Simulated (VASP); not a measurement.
Here is a VASP 6.6.1 calculation.

Contents of INCAR:

```
SYSTEM = TaO2
  ALGO = Normal
  DIPOL = 0.5 0.5 0.500
  EDIFF = 1E-6
  ENCUT = 520
  GGA = PE
  GGA_COMPAT = .False.
  IDIPOL = 3
  ISIF = 2
  ISMEAR = 0
  IVDW = 12
  LASPH = .True.
  LCHARG = .False.
  LDIPOL = .True.
  LREAL = .False.
  LWAVE = .False.
  NBANDS = 18
  NELM = 120
  NELMDL = -8
  PREC = Accurate
  SIGMA = 0.1
```

The input KPOINTS:

```
k-points
0
Gamma
  18 18 1
  0 0 0
```

POSCAR

```
TaO2
1.0
    3.0250000000      0.0000000000      0.0000000000
   -1.5125000000      2.6197268464      0.0000000000
    0.0000000000      0.0000000000     32.0000000000
Ta O
1 2
Direct
    0.0000000000      0.0000000000      0.5000000000
    0.3333333333      0.6666666667      0.5388906250
    0.3333333333      0.6666666667      0.4611093750
```

Potentials or basis: VASP PAW PBE potentials, release 64 (Ta_pv, O).

The run is started by

```sh
$ cat potpaw_PBE.64/Ta_pv/POTCAR potpaw_PBE.64/O/POTCAR > POTCAR
$ mpirun -np 1 vasp_std > vasp.out
```

Question: Estimate the largest force.

Answer: 1.691 eV/Å.

Question: What does it give for the dispersion energy per atom?

Answer: -0.135 eV.

Question: Estimate the band gap on the k mesh.

Answer: Zero (an odd number of electrons rules out a gap without spin polarisation).

Forces in eV/Å, atoms in the order of the input:
```
Ta   0.000  0.000  0.000
O    0.000  0.000 -1.691
O    0.000  0.000  1.691
```

Caveat: spin-orbit coupling is left out, which moves the levels of the heavy elements; an odd number of electrons without spin polarisation forces a metal; a magnetic or distorted state may lie lower.

Timing: the PBE+D3(BJ) single point behind this (3 atoms in its input) took 6.6 min (wall time) on one MPI rank of Intel Xeon 8259CL. The host was shared, so the time is rough.
